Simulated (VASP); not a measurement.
# Ni in VASP: notebook

Ni is run at these levels: PBE; tasks: relaxation of the atoms.

Everything below comes from runs of VASP 6.6.1. Logs are shortened: lines on timing, memory, paths and dates and some standing lists are left out, and cuts for length are marked.

**1. The cell of the first run**

The cell holds a slab with vacuum, 5 atoms: a = 2.488 Å, b = 3.519 Å, c = 20.976 Å, α = 90.00°, β = 90.00°, γ = 90.00°.

**2. Relaxation of the atoms, PBE, collinear spin, ferromagnetic start**

The input, INCAR:

```
PREC = Accurate
ENCUT = 520
EDIFF = 1E-6
ISMEAR = -1
SIGMA = 0.05
LREAL = F
LASPH = T
NELM = 150
ALGO = Normal
ISIF = 2
LWAVE = F
LCHARG = F
ISPIN = 2
MAGMOM = 1 1 1 1 1
LORBIT = 11
LMAXMIX = 4
LDIPOL = T
IDIPOL = 3
DIPOL = 0.5 0.5 0.500
GGA = PE
IBRION = 2
NSW = 60
EDIFFG = -0.01
KPAR = 8
```

The input, KPOINTS:

```
Automatic mesh
0
Gamma
  15 10 1
```

The input, POSCAR:

```
Ni
1.0
    2.4880369134      0.0000000000      0.0000000000
    0.0000000000      3.5186155466      0.0000000000
    0.0000000000      0.0000000000     20.9761000000
Ni
5
Direct
    0.0000000000      0.0000000000      0.3813870590
    0.5000000000      0.5000000000      0.4406935293
    0.0000000000      0.0000000000      0.5000000000
    0.5000000000      0.5000000000      0.5593064707
    0.0000000000      0.0000000000      0.6186129410
```

Potentials or basis: VASP PAW PBE potentials, release 64 (Ni).

Command:

```
> cat potpaw_PBE.64/Ni/POTCAR > POTCAR
> mpirun -np 8 vasp_std > vasp.out
```

OUTCAR:

```text
PREC = Accurate
   ENCUT = 520
   EDIFF = 1E-6
   ISMEAR = -1
   LREAL = F
   LASPH = T
   NELM = 150
   ISIF = 2
   ISPIN = 2
   LORBIT = 11
   GGA = PE
   IBRION = 2
   NSW = 60
   EDIFFG = -0.01

 ion  position               nearest neighbor table
   1  0.000  0.000  0.381-   2 2.49   2 2.49   2 2.49   2 2.49   3 2.49
   2  0.500  0.500  0.441-   1 2.49   1 2.49   1 2.49   1 2.49   3 2.49   3 2.49   3 2.49   3 2.49
                             4 2.49
   3  0.000  0.000  0.500-   1 2.49   5 2.49   4 2.49   2 2.49   2 2.49   4 2.49   2 2.49   4 2.49
                             2 2.49   4 2.49
   4  0.500  0.500  0.559-   5 2.49   5 2.49   5 2.49   5 2.49   3 2.49   3 2.49   3 2.49   3 2.49
                             2 2.49
   5  0.000  0.000  0.619-   4 2.49   4 2.49   4 2.49   4 2.49   3 2.49

  LATTYP: Found a simple orthorhombic cell.
 ALAT       =     2.4880369134
 B/A-ratio  =     1.4142135624
 C/A-ratio  =     8.4307832762

  Lattice vectors:

 A1 = (   2.4880369134,   0.0000000000,   0.0000000000)
 A2 = (   0.0000000000,   3.5186155466,   0.0000000000)
 A3 = (   0.0000000000,   0.0000000000,  20.9761000000)

Analysis of symmetry for initial positions (statically):
=====================================================================
 Subroutine PRICEL returns:
 Original cell was already a primitive cell.

 Routine SETGRP: Setting up the symmetry group for a
 simple orthorhombic supercell.

 Subroutine GETGRP returns: Found  8 space group operations
 (whereof  8 operations were pure point group operations)
 out of a pool of  8 trial point group operations.

The static configuration has the point symmetry D_2h.

Analysis of symmetry for dynamics (positions and initial velocities):
=====================================================================
 Subroutine PRICEL returns:
 Original cell was already a primitive cell.

 Routine SETGRP: Setting up the symmetry group for a
 simple orthorhombic supercell.

 Subroutine GETGRP returns: Found  8 space group operations
 (whereof  8 operations were pure point group operations)
 out of a pool of  8 trial point group operations.

The dynamic configuration has the point symmetry D_2h.

Analysis of structural, dynamic, and magnetic symmetry:
=====================================================================
 Subroutine PRICEL returns:
 Original cell was already a primitive cell.

 Routine SETGRP: Setting up the symmetry group for a
 simple orthorhombic supercell.

[... 392 lines left out ...]

 number of electron      49.9999985 magnetization       3.4973905

 dipolmoment           0.000000      0.000000      0.000000 electrons x Angstroem

------------------------ aborting loop because EDIFF is reached ----------------------------------------

 vacuum level on the upper side and lower side of the slab       (xc-potential included)        -0.005        -0.005

  FORCE on cell =-STRESS in cart. coord.  units (eV):
  Direction    XX          YY          ZZ          XY          YZ          ZX
  --------------------------------------------------------------------------------------
  -------------------------------------------------------------------------------------
  Total       -1.8843251     -1.4019060      0.0346848      0.0000000      0.0000000      0.0000000
  in kB      -16.4404247    -12.2313983      0.3026187      0.0000000      0.0000000      0.0000000
  external PRESSURE =      -9.4564014 kB  Pullay stress =       0.0000000 kB
[... 26 lines left out ...]
--------------------------------------- Ionic step        8  -------------------------------------------

 number of electron      49.9999989 magnetization       3.4986482

 dipolmoment           0.000000      0.000000     -0.000000 electrons x Angstroem

 Free energy of the ion-electron system (eV)
  ---------------------------------------------------
  ext. energy  EPLUGINS =         0.00000000
  ---------------------------------------------------
  free energy    TOTEN  =       -24.93349575 eV

  energy without entropy =      -24.85923275  energy(sigma->0) =      -24.89636425

 E-fermi :  -0.3580     XC(G=0):  -4.8576

 val. band max:       -0.3589283069   @ k =   0.4000   0.2000   0.0000
 cond. band min:      -0.3579831010   @ k =   0.0667   0.3000   0.0000
 fundamental gap:      0.0009452060
 Fermi energy:        -0.3579987369

 spin component 1

 k-point     1 :       0.0000    0.0000    0.0000
  band No.  band energies     occupation
      1      -8.6008      1.00000
      2      -6.6102      1.00000
      3      -4.7358      1.00000
      4      -4.4576      1.00000
      5      -4.0981      1.00000
      6      -4.0216      1.00000
[... 853 lines left out ...]
     32       6.2015      0.00000
     33       7.6993      0.00000

 [... further k-points ...]

 spin component 2

 k-point     1 :       0.0000    0.0000    0.0000
  band No.  band energies     occupation
      1      -8.6243      1.00000
      2      -6.6046      1.00000
      3      -4.3383      1.00000
      4      -4.0261      1.00000
      5      -3.5358      1.00000
      6      -3.4972      1.00000
[... 856 lines left out ...]
 [... further k-points ...]

------------------------ aborting loop because EDIFF is reached ----------------------------------------

 vacuum level on the upper side and lower side of the slab       (xc-potential included)         0.050         0.050

  FORCE on cell =-STRESS in cart. coord.  units (eV):
  Direction    XX          YY          ZZ          XY          YZ          ZX
  --------------------------------------------------------------------------------------
  -------------------------------------------------------------------------------------
  Total       -1.9023873     -1.4430088      0.0077868     -0.0000000      0.0000000      0.0000000
  in kB      -16.5980149    -12.5900131      0.0679387     -0.0000000      0.0000000      0.0000000
  external PRESSURE =      -9.7066964 kB  Pullay stress =       0.0000000 kB
[... 20 lines left out ...]
  FREE ENERGIE OF THE ION-ELECTRON SYSTEM (eV)
  ---------------------------------------------------
  free  energy   TOTEN  =       -24.9334957457 eV

  energy  without entropy=      -24.8592327461  energy(sigma->0) =      -24.89636425

 reached required accuracy - stopping structural energy minimisation

 vacuum level on the upper side and lower side of the slab         4.089         4.089

 total charge

# of ion       s       p       d       tot
------------------------------------------
    1        0.487   0.329   8.332   9.148
    2        0.499   0.475   8.310   9.285
    3        0.497   0.494   8.322   9.313
    4        0.499   0.475   8.310   9.285
    5        0.487   0.329   8.332   9.148
--------------------------------------------------
tot          2.469   2.103  41.606  46.179

 magnetization (x)

# of ion       s       p       d       tot
------------------------------------------
    1       -0.001  -0.014   0.779   0.764
    2       -0.007  -0.024   0.688   0.657
    3       -0.007  -0.024   0.712   0.681
    4       -0.007  -0.024   0.688   0.657
    5       -0.001  -0.014   0.779   0.764
--------------------------------------------------
tot         -0.023  -0.101   3.647   3.523
```

OSZICAR:

```text
N       E                     dE             d eps       ncg     rms          rms(c)
DAV:   1     0.332816535809E+03    0.33282E+03   -0.21874E+04  6336   0.153E+03
[... 144 lines left out ...]
DAV:   4    -0.249335070798E+02    0.39227E-04   -0.13405E-04  6823   0.283E-01    0.460E-02
DAV:   5    -0.249335008155E+02    0.62643E-05   -0.36593E-05  7455   0.178E-01    0.298E-02
DAV:   6    -0.249334961565E+02    0.46590E-05   -0.25353E-05  8475   0.105E-01    0.358E-02
DAV:   7    -0.249334925855E+02    0.35710E-05   -0.12221E-05  6941   0.885E-02    0.489E-03
DAV:   8    -0.249334937533E+02   -0.11678E-05   -0.97175E-07  3967   0.134E-02    0.325E-03
DAV:   9    -0.249334948959E+02   -0.11426E-05   -0.18434E-07  4101   0.800E-03    0.138E-03
DAV:  10    -0.249334957457E+02   -0.84985E-06   -0.10552E-07  3945   0.298E-03
   8 F= -.24933496E+02 E0= -.24896364E+02  d E =-.107046E-03  mag=     3.4988
```

CONTCAR:

```text
Ni
   1.00000000000000
     2.4880369134000002    0.0000000000000000    0.0000000000000000
     0.0000000000000000    3.5186155466000000    0.0000000000000000
     0.0000000000000000    0.0000000000000000   20.9760999999999989
  Ni
     5
Direct
     1.0000000000000000    0.0000000000000000    0.3861483482859331
     0.5000000000000000    0.5000000000000000    0.4387467388088433
     0.0000000000000000    0.0000000000000000    0.5000000000000000
     0.5000000000000000    0.5000000000000000    0.5612532611911567
     0.0000000000000000    0.0000000000000000    0.6138516517140669

  0.00000000E+00  0.00000000E+00  0.00000000E+00
  0.00000000E+00  0.00000000E+00  0.00000000E+00
  0.00000000E+00  0.00000000E+00  0.00000000E+00
  0.00000000E+00  0.00000000E+00  0.00000000E+00
  0.00000000E+00  0.00000000E+00  0.00000000E+00
```

Wall time 22 min (8 MPI ranks of AMD EPYC 7R43 (Zen 3), shared host); peak memory 0.61 GiB.

Results:

* Free energy: -24.9335 eV
* Energy gained by relaxing: 19.1 meV/atom
* Ionic steps: 8
* Largest force after relaxing: 0.004 eV/Å
* Net moment: 3.50 μB per cell
* Site moments: Ni +0.76, +0.66, +0.68 (each value once) μB
* Valence electrons inside the program's atomic spheres: Ni 9.15, 9.29, 9.31 (each value once)

Forces in eV/Å, atoms in the order of the input:
```
Ni   0.000  0.000 -0.004
Ni   0.000  0.000  0.003
Ni   0.000  0.000  0.000
Ni   0.000  0.000 -0.003
Ni   0.000  0.000  0.004
```

Step by step:
```
step  energy change (eV)  largest force (eV/Å)  pressure (GPa)
   1              0.0000                0.6909           -2.28
   2             -0.0613                0.4517           -1.96
   3             -0.0900                0.1278           -1.43
   4             -0.0901                0.1246           -1.38
   5             -0.0929                0.0962           -1.25
   6             -0.0954                0.0386           -1.00
   7             -0.0955                0.0255           -0.95
   8             -0.0956                0.0040           -0.97
```

Final structure:
```
CELL_PARAMETERS angstrom
2.48804 0.00000 0.00000
0.00000 3.51862 0.00000
0.00000 0.00000 20.97610
ATOMIC_POSITIONS crystal
Ni 0.00000 0.00000 0.38615
Ni 0.50000 0.50000 0.43875
Ni 0.00000 0.00000 0.50000
Ni 0.50000 0.50000 0.56125
Ni 0.00000 0.00000 0.61385
```

**3. Relaxation of the atoms, PBE, collinear spin, ferromagnetic start**

The input, INCAR:

```
SYSTEM = Ni
PREC = Accurate
ENCUT = 520
EDIFF = 1E-7
ISMEAR = -1
SIGMA = 0.05
LREAL = .False.
LASPH = .True.
NELM = 150
ALGO = Normal
ISIF = 2
LWAVE = .False.
LCHARG = .False.
ISPIN = 2
MAGMOM = 1 1 1 1 1
LORBIT = 11
LMAXMIX = 4
LDIPOL = .True.
IDIPOL = 3
DIPOL = 0.5 0.5 0.500
GGA = PE
IBRION = 2
NSW = 32
EDIFFG = -0.01
KPAR = 8
```

The input, KPOINTS:

```
Automatic mesh
0
Gamma
  15 10 1
  0 0 0
```

The input, POSCAR:

```
Ni
1.0
    2.4880369134      0.0000000000      0.0000000000
    0.0000000000      3.5186155466      0.0000000000
    0.0000000000      0.0000000000     20.9761000000
Ni
5
Direct
    0.0000000000      0.0000000000      0.3860411454
    0.5000000000      0.5000000000      0.4386670200
    0.0000000000      0.0000000000      0.5000002784
    0.5000000000      0.5000000000      0.5613327553
    0.0000000000      0.0000000000      0.6139588009
```

Potentials or basis: VASP PAW PBE potentials, release 64 (Ni).

Command:

```
> cat potpaw_PBE.64/Ni/POTCAR > POTCAR
> mpirun -np 8 vasp_std > vasp.out
```

Wall time 4.2 min (8 MPI ranks of AMD EPYC 7R43 (Zen 3), shared host); peak memory 0.58 GiB.

It converged, with:

- Free energy: -24.9335 eV
- Energy gained by relaxing: 0.0 meV/atom
- Ionic steps: 2
- Largest force after relaxing: 0.008 eV/Å
- Net moment: 3.50 μB per cell
- Site moments: Ni +0.77, +0.66, +0.68 (each value once) μB
- Valence electrons inside the program's atomic spheres: Ni 9.15, 9.28, 9.31 (each value once)

Forces in eV/Å, atoms in the order of the input:
```
Ni   0.000  0.000  0.007
Ni   0.000  0.000  0.008
Ni   0.000  0.000  0.000
Ni   0.000  0.000 -0.008
Ni   0.000  0.000 -0.007
```

Final structure:
```
CELL_PARAMETERS angstrom
2.48804 0.00000 0.00000
0.00000 3.51862 0.00000
0.00000 0.00000 20.97610
ATOMIC_POSITIONS crystal
Ni 0.00000 0.00000 0.38606
Ni 0.50000 0.50000 0.43869
Ni 0.00000 0.00000 0.50000
Ni 0.50000 0.50000 0.56131
Ni 0.00000 0.00000 0.61394
```

Levels at points of the mesh, in eV from the Fermi level:
Spin up:
```tsv
k point	band 23	band 24	band 25	band 26	band 27	band 28	band 29	band 30	band 31	band 32
(0.00, 0.00, 0.00)	-1.00	-0.83	-0.68	-0.64	-0.57	-0.49	1.32	3.70	3.73	4.58
(0.00, 0.50, 0.00)	-0.79	-0.68	-0.66	-0.66	-0.65	-0.53	-0.30	0.52	1.91	2.53
```
Spin down:
| k point | band 21 | band 22 | band 23 | band 24 | band 25 | band 26 | band 27 | band 28 |
| --- | --- | --- | --- | --- | --- | --- | --- | --- |
| (0.00, 0.00, 0.00) | -0.51 | -0.39 | -0.33 | -0.09 | 0.04 | 0.16 | 0.27 | 0.44 |
| (0.00, 0.50, 0.00) | -0.34 | -0.19 | 0.07 | 0.12 | 0.13 | 0.17 | 0.19 | 0.20 |
